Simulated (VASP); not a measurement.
Wanted: the native input for a VASP 6.6.1 run.

```
Task                   : single point
Functional             : PBE
Potentials or basis    : VASP PAW PBE potentials, release 64 (Ge_d, Sn_d)
Cutoff                 : 520 eV
k mesh                 : 6 × 6 × 2
Occupations            : fermi-dirac, width 0.02 eV
Spin                   : no spin polarisation
Dipole correction      : no
Further INCAR settings : ALGO = Normal; EDIFF = 1e-06; NBANDS = 51
```

The structure of Sn2Ge lies in POSCAR:

```
Sn2Ge
1.0
    4.4551147566      0.0000000000      0.0000000000
   -2.2275573783      3.8582425560      0.0000000000
    0.0000000000      0.0000000000     10.8444337016
Ge Sn
2 4
Direct
    0.3333333333      0.6666666667      0.7070923888
    0.6666666667      0.3333333333      0.2929076112
    0.0000000000      0.0000000000      0.3684458221
    0.6666666667      0.3333333333      0.0484704609
    0.0000000000      0.0000000000      0.6315541779
    0.3333333333      0.6666666667      0.9515295391
```

One way to write it, as run:

INCAR

```
SYSTEM = Sn2Ge
  ALGO = Normal
  EDIFF = 1E-6
  ENCUT = 520
  GGA = PE
  ISIF = 2
  ISMEAR = -1
  LASPH = .TRUE.
  LCHARG = .FALSE.
  LREAL = .FALSE.
  LWAVE = .FALSE.
  NBANDS = 51
  NELM = 60
  PREC = Accurate
  SIGMA = 0.02
```

KPOINTS

```
k-points
0
G
  6 6 2
  0 0 0
```

Potentials or basis: VASP PAW PBE potentials, release 64 (Ge_d, Sn_d).

Launch:

```console
$ cat potpaw_PBE.64/Ge_d/POTCAR potpaw_PBE.64/Sn_d/POTCAR > POTCAR
$ mpirun -np 1 vasp_std > vasp.out
```

Results of the run:

| Item | Value |
| --- | --- |
| Pressure | 1.9 GPa |
| Largest force | 0.091 eV/Å |
| Band gap on the k mesh | zero (bands 42 and 43 overlap by 0.23 eV) |

Caveat: semilocal functionals underestimate gaps, and a narrow one can read as zero; spin-orbit coupling is left out, which moves the levels of the heavy elements.

It took 2.4 min on 1 thread of Oxide Virtual Turin-like Processor, with other jobs on the host, peak memory 0.33 GiB.
